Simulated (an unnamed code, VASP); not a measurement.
# TiAl3 in VASP and in the unnamed code

```
CELL_PARAMETERS angstrom
3.94834 0.00000 0.00000
0.00000 3.94834 0.00000
0.00000 0.00000 7.89669
ATOMIC_POSITIONS crystal
Ti 0.00895 0.00895 0.00000
Ti 0.99105 0.99105 0.50000
Al 0.49238 0.49238 0.50000
Al 0.50762 0.50762 0.00000
Al 0.50000 0.00000 0.25000
Al 0.50000 0.00000 0.75000
Al 0.00000 0.50000 0.25000
Al 0.00000 0.50000 0.75000
```

Change from the starting cell: mode 4 (180.5 1/cm) frozen in, largest displacement +0.050 Å.

Alike in both runs: task single point; functional PBEsol; k mesh 12 × 12 × 6; occupations gaussian, width 0.15 eV; no spin polarisation.

|  | VASP | unnamed code |
| --- | --- | --- |
| version | VASP 6.6.1 | unnamed code |
| potentials or method | VASP PAW PBE potentials, release 64 (Ti_sv, Al) | scalar-relativistic, plane waves, PAW |
| plane-wave cutoff (eV) | 520 | 420 |
| valence electrons in the cell | 42 | 42 |

VASP gave:

```
gap on the k mesh at the Fermi level (eV)                     : none
pressure (GPa)                                                : 0.2
traceless stress, the component that is largest in VASP (GPa) : 0.07
rms of the force components (eV/Å)                            : 0.092
```

Estimate the unnamed code's values.

gap on the k mesh at the Fermi level (eV): none; pressure (GPa): 0.1; traceless stress, the component that is largest in VASP (GPa): 0.07; rms of the force components (eV/Å): 0.092.

VASP's potentials were made for PBE, not for PBEsol. Atom by atom the forces differ by 0.000 eV/Å (rms over components). A gap of «none» marks a metal or a gap that the smearing closes. The functional is the same, so the differences come from potentials, cutoffs and numerics.

Run times:

|  | VASP | unnamed code |
| --- | --- | --- |
| wall time | not given | 14 s |
| run on | 1 core | 2 threads |
| processor | Intel Xeon 8259CL | Arm Neoverse V2 |
| launch command | `mpirun -np 1 vasp_std > vasp.out` | `dft run input.yaml --threads 2 --pin off --max-ram 5120MiB --backend cpu --events-out ev --progress --plain --runs-dir out` |

Each run was timed once on a shared host, so it is rough. A run may also have computed things that aren't shown. The unnamed code was a development build.
